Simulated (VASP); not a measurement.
A run of VASP 6.6.1 is set up as follows.

The input INCAR:

```
PREC = Accurate
ENCUT = 520
EDIFF = 1E-7
ISMEAR = -1
SIGMA = 0.1
LREAL = F
LASPH = T
NELM = 60
ALGO = Normal
ISIF = 2
LWAVE = F
LCHARG = T
GGA = PE
LELF = T
LVHAR = T
NBANDS = 18
```

Contents of KPOINTS:

```
regular mesh
0
Gamma
  11 11 11
```

POSCAR

```
Y
1.0
    0.0000000000      2.9918887118      2.9918887118
    2.9918887118      0.0000000000      2.9918887118
    2.9918887118      2.9918887118      0.0000000000
Y
2
Direct
   -0.1250000000     -0.1250000000     -0.1250000000
    0.1250000000      0.1250000000      0.1250000000
```

Potentials or basis: VASP PAW PBE potentials, release 64 (Y_sv).

The run is started by

```console
$ cat potpaw_PBE.64/Y_sv/POTCAR > POTCAR
$ mpirun -np 1 vasp_std > vasp.out
```

(1) Predict the band gap on the k mesh.

(2) Predict the pressure.

Results:

(1) zero (bands 11 and 12 overlap by 1.27 eV).

(2) 10.2 GPa.

Caveat: the cell stands under pressure.

Run time: the PBE single point behind this (2 atoms in its input) took 36 s on one MPI rank of Intel Xeon 8481C. The host was shared with other jobs.
